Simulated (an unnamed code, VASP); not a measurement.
# In2Se3: VASP beside the unnamed code

```
In Se
1.0
     2.30988   -4.06764    0.00000
     2.30988    4.06764    0.00000
     0.00000    0.00000    7.23813
In Se
2 3
Direct
  0.00000 0.00000 0.00000
  0.00000 0.00000 0.50000
  0.50000 0.50000 0.50000
  0.25411 0.74589 0.50000
  0.74589 0.25411 0.50000
```

Alike in both runs: task relaxation of cell and atoms; functional PBE; k mesh 4 × 4 × 4; occupations gaussian, width 0.1 eV; no spin polarisation.

|  | VASP | unnamed code |
| --- | --- | --- |
| version | VASP 6.6.1 | unnamed code |
| potentials or method | VASP PAW PBE potentials, release 64 (In_d, Se), cutoff 600 eV | scalar-relativistic, plane waves, PAW |
| valence electrons in the cell | 44 | 74 |

|  | VASP | unnamed code | unnamed code less VASP |
| --- | --- | --- | --- |
| gap on the k mesh at the Fermi level, each at its own relaxed structure (eV) | none | none | - |
| relaxed volume (Å³/atom) | 36.64 | 36.59 | -0.055 |
| relaxed cell length with the largest relative difference (Å) | 6.001 | 5.993 | -0.0083 |

A gap of «none» marks a metal or a gap that the smearing closes. VASP's potentials hold 44 valence electrons a cell and the unnamed code's 74, so a difference there can come from the potentials and not from the codes.

The k mesh is coarse, so the values compare programs but aren't converged. Noted on VASP's run: the volume moved by over 15 %.

How long it took:

- unnamed code: 114 s of wall time on 1 thread of an Intel Xeon Platinum 8223CL (Skylake/Cascade Lake), started by `dft run input.yaml --threads 1 --pin off --max-ram 2560MiB --backend cpu --events-out ev --progress --plain --runs-dir out`.

Each time is that of a single run on a shared host, so it is rough. The unnamed code's time covers its whole relaxation, of 15 steps. The unnamed code was a development build.
